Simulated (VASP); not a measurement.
A run of VASP 6.6.1:

INCAR

```
ALGO     = Normal         # electronic algorithm
EDIFF    = 1E-6           # SCF threshold, eV
ENCUT    = 600            # plane-wave cutoff, eV
GGA      = PE             # functional
GGA_COMPAT= F            
ISIF     = 2              # what is computed and relaxed
ISMEAR   = 0              # smearing method
LASPH    = T              # aspherical terms in the spheres
LCHARG   = F              # write CHGCAR
LREAL    = F              # projectors in reciprocal space
LWAVE    = F              # write WAVECAR
NBANDS   = 42             # bands
NELM     = 120            # most SCF steps
PREC     = Accurate       # precision mode
SIGMA    = 0.15           # smearing width, eV
```

The input KPOINTS:

```
k-points
0
Gamma
  4 4 1
```

The input POSCAR:

```
TaCl2F
1.0
    3.2693682369      0.0000000000      0.0000000000
   -1.6346841185      2.8313559475      0.0000000000
    0.0000000000      0.0000000000     14.0632757065
Ta Cl F
2 4 2
Direct
    0.0000000000      0.0000000000      0.0000000000
    0.0000000000      0.0000000000      0.5000000000
    0.3333333333      0.6666666667      0.1167187593
    0.6666666667      0.3333333333      0.6167187593
    0.3333333333      0.6666666667      0.3832812407
    0.6666666667      0.3333333333      0.8832812407
    0.0000000000      0.0000000000      0.2500000000
    0.0000000000      0.0000000000      0.7500000000
```

Potentials or basis: VASP PAW PBE potentials, release 64 (Ta_pv, Cl, F).

The run is started by

```console
$ cat potpaw_PBE.64/Ta_pv/POTCAR potpaw_PBE.64/Cl/POTCAR potpaw_PBE.64/F/POTCAR > POTCAR
$ mpirun -np 1 vasp_std > vasp.out
```

Hardware: 1 thread of Intel Xeon 8481C, on a shared host.

Q: How long does it take, and how much memory?

A: Wall time 45 s on 1 thread of Intel Xeon 8481C, on a shared host, peak memory 0.28 GiB. Counts: scf iterations 19, k points 4.
